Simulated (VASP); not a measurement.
# CdS (Fm-3m) in VASP: further runs, part 2 of 2

VASP 6.6.1. The steps go on from the part before.

## Step 3: Single point, r2SCAN

POSCAR reads:

```
CdS
1.0
    0.0000000000      2.7267765431      2.7267765431
    2.7267765431      0.0000000000      2.7267765431
    2.7267765431      2.7267765431      0.0000000000
Cd S
1 1
Direct
    0.0000000000      0.0000000000      0.0000000000
    0.5000000000      0.5000000000      0.5000000000
```

INCAR.step1 reads:

```
SYSTEM = CdS
ALGO     = Normal         ! electronic algorithm
EDIFF    = 1E-5           ! SCF threshold, eV
ENCUT    = 550            ! plane-wave cutoff, eV
GGA      = PE             ! functional
GGA_COMPAT= .False.      
ISMEAR   = 0              ! smearing method
LASPH    = .True.         ! aspherical terms in the spheres
LCHARG   = .False.        ! write CHGCAR
LREAL    = .False.        ! projectors in reciprocal space
LWAVE    = .True.         ! write WAVECAR
NBANDS   = 16             ! bands
NELM     = 120            ! most SCF steps
PREC     = Accurate       ! precision mode
SIGMA    = 0.01           ! smearing width, eV
```

INCAR.step2 reads:

```
SYSTEM = CdS
ALGO     = Normal         ! electronic algorithm
EDIFF    = 1E-6           ! SCF threshold, eV
ENCUT    = 550            ! plane-wave cutoff, eV
GGA_COMPAT= .False.      
ISIF     = 2              ! what is computed and relaxed
ISMEAR   = 0              ! smearing method
ISTART   = 1            
LASPH    = .True.         ! aspherical terms in the spheres
LCHARG   = .False.        ! write CHGCAR
LMIXTAU  = .True.       
LREAL    = .False.        ! projectors in reciprocal space
LWAVE    = .False.        ! write WAVECAR
METAGGA  = R2SCAN         ! meta-GGA
NBANDS   = 16             ! bands
NELM     = 120            ! most SCF steps
PREC     = Accurate       ! precision mode
SIGMA    = 0.01           ! smearing width, eV
```

KPOINTS reads:

```
k-points
0
Gamma
  4 4 4
  0 0 0
```

Potentials or basis: VASP PAW PBE potentials, release 64 (Cd, S).

Launch:

```
cat potpaw_PBE.64/Cd/POTCAR potpaw_PBE.64/S/POTCAR > POTCAR
cp INCAR.step1 INCAR
mpirun -np 1 vasp_std > vasp.out
cp INCAR.step2 INCAR
mpirun -np 1 vasp_std > vasp.out
```

OUTCAR:

```text
SYSTEM = CdS
   EDIFF = 1E-6
   ENCUT = 550
   ISIF = 2
   ISMEAR = 0
   ISTART = 1
   LASPH = .True.
   LREAL = .False.
   METAGGA = R2SCAN
   NELM = 120
   PREC = Accurate

 ion  position               nearest neighbor table
   1  0.000  0.000  0.000-   2 2.73   2 2.73   2 2.73   2 2.73   2 2.73   2 2.73
   2  0.500  0.500  0.500-   1 2.73   1 2.73   1 2.73   1 2.73   1 2.73   1 2.73

  LATTYP: Found a face centered cubic cell.
 ALAT       =     5.4535530862

  Lattice vectors:

 A1 = (   0.0000000000,   2.7267765431,   2.7267765431)
 A2 = (   2.7267765431,   0.0000000000,   2.7267765431)
 A3 = (   2.7267765431,   2.7267765431,   0.0000000000)

Analysis of symmetry for initial positions (statically):
=====================================================================
 Subroutine PRICEL returns:
 Original cell was already a primitive cell.

 Routine SETGRP: Setting up the symmetry group for a
 face centered cubic supercell.

 Subroutine GETGRP returns: Found 48 space group operations
 (whereof 48 operations were pure point group operations)
 out of a pool of 48 trial point group operations.

The static configuration has the point symmetry O_h .

Analysis of symmetry for dynamics (positions and initial velocities):
=====================================================================
 Subroutine PRICEL returns:
 Original cell was already a primitive cell.

 Routine SETGRP: Setting up the symmetry group for a
 face centered cubic supercell.

 Subroutine GETGRP returns: Found 48 space group operations
 (whereof 48 operations were pure point group operations)
 out of a pool of 48 trial point group operations.

The dynamic configuration has the point symmetry O_h .

 Subroutine INISYM returns: Found 48 space group operations
 (whereof 48 operations are pure point group operations),
 and found     1 'primitive' translations

----------------------------------------------------------------------------------------

                                     Primitive cell

  volume of cell :      40.5489

  direct lattice vectors                    reciprocal lattice vectors
     0.000000000  2.726776543  2.726776543    -0.183366694  0.183366694  0.183366694
     2.726776543  0.000000000  2.726776543     0.183366694 -0.183366694  0.183366694
     2.726776543  2.726776543  0.000000000     0.183366694  0.183366694 -0.183366694

  length of vectors
     3.856244369  3.856244369  3.856244369     0.317600430  0.317600430  0.317600430

  position of ions in fractional coordinates (direct lattice)
     0.000000000  0.000000000  0.000000000
     0.500000000  0.500000000  0.500000000

  ion indices of the primitive-cell ions
   primitive index   ion index
                 1           1
                 2           2

----------------------------------------------------------------------------------------

 KPOINTS: k-points

Automatic generation of k-mesh.
 Grid dimensions read from file:
 generate k-points for:    4    4    4

 Generating k-lattice:

  Cartesian coordinates                     Fractional coordinates (reciprocal lattice)
    -0.045841674  0.045841674  0.045841674     0.250000000  0.000000000  0.000000000
     0.045841674 -0.045841674  0.045841674     0.000000000  0.250000000  0.000000000
     0.045841674  0.045841674 -0.045841674     0.000000000  0.000000000  0.250000000

  Length of vectors
     0.079400108  0.079400108  0.079400108

  Shift w.r.t. Gamma in fractional coordinates (k-lattice)
     0.000000000  0.000000000  0.000000000

 Subroutine IBZKPT returns following result:
 ===========================================

 Found      8 irreducible k-points:

 Following reciprocal coordinates:
            Coordinates               Weight
  0.000000  0.000000  0.000000      1.000000
  0.250000  0.000000  0.000000      8.000000
  0.500000  0.000000  0.000000      4.000000
  0.250000  0.250000  0.000000      6.000000
  0.500000  0.250000  0.000000     24.000000
 -0.250000  0.250000  0.000000     12.000000
  0.500000  0.500000  0.000000      3.000000
 -0.250000  0.500000  0.250000      6.000000
   k-points           NKPTS =      8   k-points in BZ     NKDIM =      8   number of bands    NBANDS=     16
   number of dos      NEDOS =    301   number of ions     NIONS =      2
   total plane-waves  NPLWV =  27000
   dimension x,y,z NGX =    30 NGY =   30 NGZ =   30
   dimension x,y,z NGXF=    60 NGYF=   60 NGZF=   60
   ions per type =               1   1
   NGX,Y,Z   is equivalent  to a cutoff of  12.93, 12.93, 12.93 a.u.
   NGXF,Y,Z  is equivalent  to a cutoff of  25.87, 25.87, 25.87 a.u.
 SYSTEM =  CdS
   PREC   = accura    normal or accurate (medium, high low for compatibility)
   ISTART =      1    job   : 0-new  1-cont  2-samecut
   ICHARG =      0    charge: 1-file 2-atom 10-const
   ISPIN  =      1    spin polarized calculation?
   LNONCOLLINEAR =      F non collinear calculations
   LSORBIT =      F    spin-orbit coupling
   LASPH  =      T    aspherical Exc in radial PAW
   ENCUT  =  550.0 eV  40.42 Ry    6.36 a.u.   7.37  7.37  7.37*2*pi/ulx,y,z
   NELM   =    120;   NELMIN=  2; NELMDL=  0     # of ELM steps
   EDIFF  = 0.1E-05   stopping-criterion for ELM
   LREAL  =      F    real-space projection
   EDIFFG = 0.1E-04   stopping-criterion for IOM
   NSW    =      0    number of steps for IOM
   IBRION =     -1    ionic relax: 0-MD 1-quasi-New 2-CG
   NFREE  =      0    steps in history (QN), initial steepest desc. (CG)
   ISIF   =      2    stress and relaxation
   ISYM   =      2    0-nonsym 1-usesym 2-fastsym
   POTIM  = 0.5000    time-step for ionic-motion
   TEBEG  =    0.0;   TEEND  =   0.0 temperature during run
   PSTRESS=    0.0 pullay stress
   NELECT =      18.0000    total number of electrons
   NUPDOWN=      -1.0000    fix difference up-down
   EMIN   =  10.00;   EMAX   =-10.00  energy-range for DOS
   EFERMI =   0.00;   METHOD = LEGACY
   ISMEAR =     0;   SIGMA  =   0.01  broadening in eV -4-tet -1-fermi 0-gaus
   EFERMI_NEDOS =   21; number of points for ismear=-14 and -15
   IALGO  =     38    algorithm
   IMIX   =      4    mixing-type and parameters
     AMIX     =   0.40;   BMIX     =  1.00
     AMIX_MAG =   1.60;   BMIX_MAG =  1.00
  volume/ion in A,a.u.               =      20.27       136.82
  Fermi-wavevector in a.u.,A,eV,Ry     =   1.248838  2.359962 21.219598  1.559596
  Thomas-Fermi vector in A             =   2.382906
   LORBIT       =      0    0 simple, 1 ext, 2 COOP (PROOUT), +10 PAW based schemes
   METAGGA = R2SCAN    functional components
   LHFCALC =     F    Hartree Fock is set to
   AEXX    =    0.0000 exact exchange contribution
   IVDW    =     0    specifies the selected vdW correction
   LEPSILON=     F    determine dielectric tensor
   LRPA    =     F    only Hartree local field effects (RPA)
 non-spin polarized calculation
 Gauss-broadening in eV      SIGMA  =   0.01
  energy-cutoff  :      550.00
  volume of cell :       40.55
 maximum number of plane-waves:      1243
 NGX is ok and might be reduce to    30

 number of electron      18.0000003 magnetization

 Free energy of the ion-electron system (eV)
  ---------------------------------------------------
  ext. energy  EPLUGINS =         0.00000000
  ---------------------------------------------------
  free energy    TOTEN  =       -29.45858522 eV

  energy without entropy =      -29.45858522  energy(sigma->0) =      -29.45858522

 E-fermi :   2.8680     XC(G=0): -10.9963

 val. band max:        2.7848780791   @ k =   0.5000   0.0000   0.0000
 cond. band min:       3.4875463587   @ k =   0.5000   0.5000   0.0000
 fundamental gap:      0.7026682796
 Fermi energy:         2.8679695004

 k-point     1 :       0.0000    0.0000    0.0000
  band No.  band energies     occupation
      1     -10.5519      2.00000
      2      -5.1270      2.00000
      3      -5.1270      2.00000
      4      -5.1270      2.00000
      5      -5.1257      2.00000
      6      -5.1257      2.00000
[... 8 lines left out ...]
     15      15.1440      0.00000
     16      15.1440      0.00000
[... 115 lines left out ...]
 k-point     8 :      -0.2500    0.5000    0.2500
  band No.  band energies     occupation
      1      -9.4739      2.00000
      2      -5.2815      2.00000
      3      -5.1241      2.00000
      4      -5.1241      2.00000
      5      -4.8553      2.00000
      6      -4.3109      2.00000
[... 8 lines left out ...]
     15      16.7203      0.00000
     16      18.1153      0.00000

------------------------ aborting loop because EDIFF is reached ----------------------------------------

  FORCE on cell =-STRESS in cart. coord.  units (eV):
  Direction    XX          YY          ZZ          XY          YZ          ZX
  --------------------------------------------------------------------------------------
  -------------------------------------------------------------------------------------
  Total        0.2120671      0.2120671      0.2120671      0.0000000      0.0000000     -0.0000000
  in kB        8.3792526      8.3792526      8.3792526      0.0000000      0.0000000     -0.0000000
  external PRESSURE =       8.3792526 kB  Pullay stress =       0.0000000 kB

 VOLUME and BASIS-vectors are now :
 -----------------------------------------------------------------------------
  energy-cutoff  :      550.00
  volume of cell :       40.55
      direct lattice vectors                 reciprocal lattice vectors
     0.000000000  2.726776543  2.726776543    -0.183366694  0.183366694  0.183366694
     2.726776543  0.000000000  2.726776543     0.183366694 -0.183366694  0.183366694
     2.726776543  2.726776543  0.000000000     0.183366694  0.183366694 -0.183366694

 POSITION                                       TOTAL-FORCE (eV/Angst)
 -----------------------------------------------------------------------------------
      0.00000      0.00000      0.00000         0.000000      0.000000      0.000000
      2.72678      2.72678      2.72678        -0.000000      0.000000     -0.000000
 -----------------------------------------------------------------------------------
    total drift:                               -0.000000      0.000000      0.000000

  FREE ENERGIE OF THE ION-ELECTRON SYSTEM (eV)
  ---------------------------------------------------
  free  energy   TOTEN  =       -29.4585852210 eV

  energy  without entropy=      -29.4585852210  energy(sigma->0) =      -29.45858522
```

Wall time 29 s (1 thread of AMD EPYC 7R13 (Zen 3), shared host); peak memory 0.14 GiB.

What came out:

```yaml
Free_energy: -29.4586 eV
Pressure: 0.8 GPa
Band_gap_on_the_k_mesh: 0.70 eV (least direct gap 2.33 eV)
```

Caveat: the k points lie up to 0.50 Å⁻¹ apart; the structure was generated, so it needn't be the stable form of CdS; semilocal functionals underestimate gaps, and a narrow one can read as zero; the PAW data sets were made with another functional, which shifts forces and pressure a little. A k mesh can miss the band edges.

## Step 4: Single point, PBE, non-collinear spin, zero start, spin-orbit coupling

INCAR reads:

```
PREC = Accurate ; ENCUT = 500
EDIFF = 1E-6 ; ISMEAR = -1
SIGMA = 0.02 ; LREAL = False
LASPH = True ; NELM = 200
ALGO = Normal ; ISIF = 2
LWAVE = False ; LCHARG = True
MAGMOM = 0 0 0 0 0 0 ; LORBIT = 11
LSORBIT = True ; GGA_COMPAT = False
LORBMOM = True ; GGA = PE
LVHAR = True ; NBANDS = 30
```

KPOINTS reads:

```
Automatic mesh
0
Gamma
  6 6 6
```

POSCAR is that of step 3.

Launch:

```
cat potpaw_PBE.64/Cd/POTCAR potpaw_PBE.64/S/POTCAR > POTCAR
mpirun -np 1 vasp_ncl > vasp.out
```

Wall time 35 s (1 thread of AMD EPYC 7R13 (Zen 3), shared host); peak memory 0.22 GiB.

It converged, with:

```yaml
Free_energy: -5.8897 eV
Pressure: 2.1 GPa
Net_moment: 0.00 μB per cell
Valence_electrons_inside_the_program's_atomic_spheres: Cd 10.21; S 3.72
```

Moments on the atoms (μB; x, y, z):
```
Cd  0.00 0.00 0.00
S   0.00 0.00 0.00
```

Caveat: the structure was generated, so it needn't be the stable form of CdS.

## Step 5: The runs side by side

```csv
level,spin,k mesh,cutoff (eV),smearing,gap on the mesh (eV),pressure (GPa)
PBEsol,off,4 × 4 × 4,500,gaussian 0.01 eV,0.08,-1.5
r2SCAN,off,4 × 4 × 4,550,gaussian 0.01 eV,0.70,0.8
PBE,"non-collinear, zero start, SOC",6 × 6 × 6,500,fermi-dirac 0.02 eV,-,2.1
```

Alike in all rows: task single point; potentials or basis VASP PAW PBE potentials, release 64 (Cd, S); cell as given.

Caveats: some runs use coarse meshes; the structure was generated, so it needn't be the stable form of CdS; semilocal functionals underestimate gaps, and a narrow one can read as zero (at least some runs); the PAW data sets were made with another functional, which shifts forces and pressure a little (at least some runs).

Total energies depend on the potentials used, so only differences within one code and one set of settings carry meaning.
